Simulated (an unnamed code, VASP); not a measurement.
## One calculation of CdH2O2, two programs

File INCAR:

```
  PREC = Accurate
  ENCUT = 700
  EDIFF = 1E-6
  ISMEAR = 0
  SIGMA = 0.05
  LREAL = F
  LASPH = T
  NELM = 120
  ALGO = Normal
  ISIF = 2
  LWAVE = F
  LCHARG = T
  GGA = PS
  LELF = T
  LVHAR = T
  NBANDS = 25
  GGA_COMPAT = F
```

File KPOINTS:

```
Automatic mesh
0
Gamma
  9 9 6
```

File POSCAR:

```
CdH2O2
1.0
    3.4627930753      0.0000000000      0.0000000000
   -1.7313965376      2.9988667712      0.0000000000
    0.0000000000      0.0000000000      4.7126239794
Cd H O
1 2 2
Direct
    0.0000000000      0.0000000000      0.0000000000
    0.6666666667      0.3333333333      0.5509607200
    0.3333333333      0.6666666667      0.4490392800
    0.6666666667      0.3333333333      0.7593720000
    0.3333333333      0.6666666667      0.2406280000
```

Input for the unnamed code:

```yaml
crystal:
  lattice:
    - [3.4627930753, 0.0, 0.0]
    - [-1.7313965376, 2.9988667712, 0.0]
    - [0.0, 0.0, 4.7126239794]
  atoms:
    - { symbol: Cd, position: [0.0, 0.0, 0.0] }
    - { symbol: H, position: [0.6666666667, 0.3333333333, 0.55096072] }
    - { symbol: H, position: [0.3333333333, 0.6666666667, 0.44903928] }
    - { symbol: O, position: [0.6666666667, 0.3333333333, 0.759372] }
    - { symbol: O, position: [0.3333333333, 0.6666666667, 0.240628] }
basis:
  ecutwfc: 420
kpoints:
  mp_grid: { grid: [9, 9, 6] }
hamiltonian:
  xc: pbesol
scf:
  occupations: { method: gaussian, width: 0.05 }
output:
  forces: true
  stress: true
  eigenvalues: true
```

Change from the starting cell: strain -0.015 along x and y, +0.015 along z, atoms carried along.

Alike in both runs: task single point; functional PBEsol; k mesh 9 × 9 × 6; occupations gaussian, width 0.05 eV; no spin polarisation.

|  | VASP | unnamed code |
| --- | --- | --- |
| version | VASP 6.6.1 | unnamed code |
| potentials or method | VASP PAW PBE potentials, release 64 (Cd_sv_GW, H, O) | scalar-relativistic, plane waves, PAW |
| plane-wave cutoff (eV) | 700 | 420 |
| valence electrons in the cell | 34 | 34 |

|  | VASP | unnamed code | unnamed code less VASP |
| --- | --- | --- | --- |
| gap on the k mesh at the Fermi level (eV) | 1.64 | 1.64 | +0.002 |
| least direct gap on the mesh (eV) | 1.93 | 1.93 | +0.001 |
| pressure (GPa) | -0.2 | -0.2 | +0.03 |
| traceless stress, the component that is largest in VASP (GPa) | -2.02 | -2.54 | -0.517 |
| rms of the force components (eV/Å) | 0.029 | 0.083 | +0.0534 |

VASP's potentials were made for PBE, not for PBEsol. Atom by atom the forces differ by 0.056 eV/Å (rms over components).
